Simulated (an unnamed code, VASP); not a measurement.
## Two plane-wave programs on CuI

```xyz
4
Lattice="3.7823 -3.7599 0.0000 3.7823 3.7599 0.0000 0.0000 0.0000 4.3637" Properties=species:S:1:pos:R:3 pbc="T T T"
I     3.7823    2.0307    1.0909
I     3.7823   -2.0307    3.2728
Cu    3.7823   -0.5983    1.0909
Cu    3.7823    0.5983    3.2728
```

Alike in both runs: task single point; functional PBE; k mesh 5 × 5 × 6; occupations fermi-dirac, width 0.05 eV; no spin polarisation.

```csv
,VASP,unnamed code
version,VASP 6.6.1,unnamed code
potentials or method,"VASP PAW PBE potentials, release 64 (I, Cu)",unnamed-code PAW
plane-wave cutoff (eV),520,420
valence electrons in the cell,36,72
```

|  | VASP | unnamed code | unnamed code less VASP |
| --- | --- | --- | --- |
| gap on the k mesh at the Fermi level (eV) | 1.00 | 0.98 | -0.013 |
| least direct gap on the mesh (eV) | 1.00 | 0.98 | -0.013 |
| pressure (GPa) | 0.0 | -0.2 | -0.12 |
| traceless stress, the component that is largest in VASP (GPa) | 0.72 | 0.77 | +0.053 |
| rms of the force components (eV/Å) | 0.068 | 0.070 | +0.0023 |

Atom by atom the forces differ by 0.006 eV/Å (rms over components). VASP's potentials hold 36 valence electrons a cell and the unnamed code's 72, so a difference there can come from the potentials and not from the codes.

Neither program's run includes spin-orbit coupling. Noted on the unnamed code's run: odd divisions of the mesh miss points on the zone boundary, where band edges often lie, so the gap on the mesh can be too wide.

How long it took:

|  | VASP | unnamed code |
| --- | --- | --- |
| wall time | not given | 5.9 s |
| run on | 1 core | 2 threads |
| processor | Intel Xeon 6975P-C (Granite Rapids) | Arm Neoverse V1 |
| launch command | `mpirun -np 1 vasp_std > vasp.out` | `dft run input.yaml --threads 2 --pin off --max-ram 5120MiB --backend cpu --events-out ev --progress --plain --runs-dir out` |

Each time is that of a single run on a host shared with other jobs, which can slow it. A time includes anything else that the run computed. The unnamed code was a development build. These times show the scale of the cost.
